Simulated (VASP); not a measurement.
Set up this calculation in VASP 6.6.1, as the native input.

```
Task                   : single point
Functional             : PBE
Potentials or basis    : VASP PAW PBE potentials, release 64 (Ag, Ga_d, Se)
Cutoff                 : 400 eV
k mesh                 : 3 × 3 × 3
Occupations            : methfessel-paxton, width 0.15 eV
Spin                   : no spin polarisation
Dipole correction      : no
Further INCAR settings : ALGO = Normal; EDIFF = 1e-06; NBANDS = 40
```

The structure of Ga2AgSe4 lies in POSCAR:

```
Ga2AgSe4
1.0
    0.0000000000      6.0557570000     -0.0000002700
    6.0557570000      0.0000000000     -0.0000002700
    3.0278782500      3.0278782500     -5.5153722700
Ag Ga Se
1 2 4
Direct
   -0.2442510001      0.2181640209     -0.3327624869
    0.4987951281      0.5091011889      0.0013788240
    0.2647328925      0.7630626637      0.4681726992
    0.3714697700      0.4180753389      0.7481563501
    0.6304264711      0.1180707079      0.1682694753
    0.9132815804      0.8130217780      0.7943455708
    0.1292405092      0.6084015786      0.2594116464
```

These files were run (other wordings do the same):

INCAR

```
PREC = Accurate
ENCUT = 400
EDIFF = 1E-6
ISMEAR = 1
SIGMA = 0.15
LREAL = F
LASPH = T
NELM = 120
ALGO = Normal
ISIF = 2
LWAVE = F
LCHARG = F
GGA = PE
NBANDS = 40
GGA_COMPAT = F
```

KPOINTS

```
Automatic mesh
0
Gamma
  3 3 3
```

Potentials or basis: VASP PAW PBE potentials, release 64 (Ag, Ga_d, Se).

The run is started by

```bash
$ cat potpaw_PBE.64/Ag/POTCAR potpaw_PBE.64/Ga_d/POTCAR potpaw_PBE.64/Se/POTCAR > POTCAR
$ mpirun -np 1 vasp_std > vasp.out
```

It gave:

```
Pressure               : -1.2 GPa
Largest force          : 0.116 eV/Å
Band gap on the k mesh : zero (an odd number of electrons rules out a gap without spin polarisation)
```

Caveat: the k points lie up to 0.39 Å⁻¹ apart, too coarse for converged energies and pressures of a metal; an odd number of electrons without spin polarisation forces a metal; a magnetic or distorted state may lie lower.

Run time: 72 s on 1 thread of Intel(R) Xeon(R) Processor (Emerald Rapids), with other jobs on the host, peak memory 0.29 GiB.
